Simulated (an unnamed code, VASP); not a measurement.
**Se in VASP and in the unnamed code**

```
Se
1.0
     2.86109    1.65185    4.52145
    -2.86109    1.65185    4.52145
     0.00000   -3.30371    4.52145
Se
8
Cartesian
  0.0000 0.0000 6.7822
  0.0000 0.0000 0.0000
  0.6943 1.2025 3.3911
  -1.3885 0.0000 3.3911
  0.6943 -1.2025 3.3911
  -0.6943 -1.2025 10.1733
  1.3885 0.0000 10.1733
  -0.6943 1.2025 10.1733
```

Alike in both runs: task relaxation of cell and atoms; functional PBE; k mesh 6 × 6 × 6; occupations gaussian, width 0.1 eV; no spin polarisation.

|  | VASP | unnamed code |
| --- | --- | --- |
| version | VASP 6.6.1 | unnamed code |
| potentials or method | VASP PAW PBE potentials, release 64 (Se), cutoff 600 eV | scalar-relativistic, plane waves, PAW |
| valence electrons in the cell | 48 | 128 |

```tsv
	VASP	unnamed code	unnamed code less VASP
gap on the k mesh at the Fermi level, each at its own relaxed structure (eV)	none	none	-
relaxed volume (Å³/atom)	26.23	26.02	-0.214
relaxed cell length with the largest relative difference (Å)	7.481	7.314	-0.1667
```

A gap of «none» marks a metal or a gap that the smearing closes. VASP's potentials hold 48 valence electrons a cell and the unnamed code's 128, so a difference there can come from the potentials and not from the codes.

Noted on VASP's run: the volume moved by over 15 %.

Run times:

- unnamed code: 7.9 min of wall time on 1 thread of an Arm Neoverse V1, started by `dft run input.yaml --threads 1 --pin off --max-ram 2560MiB --backend cpu --events-out ev --progress --plain --runs-dir out`.

Each run was timed once on a host shared with other jobs, which can slow it. The unnamed code's time covers its whole relaxation, of 15 steps. The unnamed code was a development build. These times show the scale of the cost.
